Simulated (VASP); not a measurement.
Set up this calculation in VASP 6.6.1, as the native input.

```
Task                   : single point
Functional             : PBE
Potentials or basis    : VASP PAW PBE potentials, release 64 (Zr_sv, Ti_sv, B)
Cutoff                 : 500 eV
k mesh                 : 5 × 5 × 2
Occupations            : gaussian, width 0.2 eV
Spin                   : no spin polarisation
Dipole correction      : no
Further INCAR settings : ALGO = Normal; EDIFF = 1e-06; NBANDS = 32
```

The structure of ZrTi2B3 lies in POSCAR:

```
ZrTi2B3
1.0
    2.7067463366      0.0000000000      0.0000000000
    0.0000000000      2.7067463366      0.0000000000
    0.0000000000      0.0000000000      9.5897836525
Zr Ti B
1 2 3
Direct
    0.0000000000      0.0000000000      0.0000000000
    0.0000000000      0.0000000000      0.3401108324
    0.0000000000      0.0000000000      0.6598891676
    0.5000000000      0.5000000000      0.1800472009
    0.5000000000      0.5000000000      0.5000000000
    0.5000000000      0.5000000000      0.8199527991
```

The cell was generated, and may not be a known phase.

The input as run:

INCAR

```
SYSTEM = ZrTi2B3
PREC = Accurate
ENCUT = 500
EDIFF = 1E-6
ISMEAR = 0
SIGMA = 0.2
LREAL = .FALSE.
LASPH = .TRUE.
NELM = 120
ALGO = Normal
ISIF = 2
LWAVE = .FALSE.
LCHARG = .FALSE.
GGA = PE
NBANDS = 32
GGA_COMPAT = .FALSE.
```

KPOINTS

```
regular mesh
0
G
  5 5 2
  0 0 0
```

Potentials or basis: VASP PAW PBE potentials, release 64 (Zr_sv, Ti_sv, B).

Run with:

```sh
$ cat potpaw_PBE.64/Zr_sv/POTCAR potpaw_PBE.64/Ti_sv/POTCAR potpaw_PBE.64/B/POTCAR > POTCAR
$ mpirun -np 1 vasp_std > vasp.out
```

Results of the run:

```yaml
Pressure: 0.0 GPa
Largest_force: 0.018 eV/Å
Band_gap_on_the_k_mesh: zero (an odd number of electrons rules out a gap without spin polarisation)
```

Caveat: the k points lie up to 0.46 Å⁻¹ apart, too coarse for converged energies and pressures of a metal; an odd number of electrons without spin polarisation forces a metal; a magnetic or distorted state may lie lower.

It took 47 s on 1 thread of Intel Xeon 8481C (shared host), peak memory 0.18 GiB.
